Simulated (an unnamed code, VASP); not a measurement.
## FeO: VASP beside the unnamed code

```
Fe O
1.0
     0.00000    2.15540    2.32783
     2.15540    0.00000    2.32783
     2.15540    2.15540    0.00000
Fe O
1 1
Direct
  0.00000 0.00000 0.00000
  0.50000 0.50000 0.50000
```

Change from the starting cell: strain +0.000 along x and y, +0.080 along z, atoms carried along.

Alike in both runs: task single point; functional PBE; k mesh 20 × 20 × 20; occupations gaussian, width 0.15 eV; collinear spin.

|  | VASP | unnamed code |
| --- | --- | --- |
| version | VASP 6.6.1 | unnamed code |
| potentials or method | VASP PAW PBE potentials, release 64 (Fe, O) | scalar-relativistic, plane waves, PAW |
| plane-wave cutoff (eV) | 600 | 420 |
| valence electrons in the cell | 14 | 22 |

The unnamed code gave:

| Item | Value |
| --- | --- |
| gap on the k mesh at the Fermi level (eV) | none |
| pressure (GPa) | -10.6 |
| traceless stress, the component that is largest in VASP (GPa) | -2.01 |
| net moment per atom (μB) | 2.00 |
| size of the moment on the site where the two differ most (μB) | 3.45 |

Which values does VASP return?

gap on the k mesh at the Fermi level (eV): none; pressure (GPa): -10.8; traceless stress, the component that is largest in VASP (GPa): -2.21; net moment per atom (μB): 2.00; size of the moment on the site where the two differ most (μB): 3.62.

Site moments also hang on the region over which each program counts them. A gap of «none» marks a metal or a gap that the smearing closes. The functional is the same, so the differences come from potentials, cutoffs and numerics. VASP's potentials hold 14 valence electrons a cell and the unnamed code's 22, so a difference there can come from the potentials and not from the codes.

Cost of the runs:

|  | VASP | unnamed code |
| --- | --- | --- |
| wall time | not given | 44 s |
| run on | 1 core | 1 thread |
| processor | virtual AMD Turin | Arm Neoverse V1 |
| launch command | `mpirun -np 1 vasp_std > vasp.out` | `dft run input.yaml --threads 1 --pin off --max-ram 2560MiB --backend cpu --events-out ev --progress --plain --runs-dir out` |

Each run was timed once on a host shared with other jobs, which can slow it. A time includes anything else that the run computed. The unnamed code was a development build. These times show the scale of the cost.
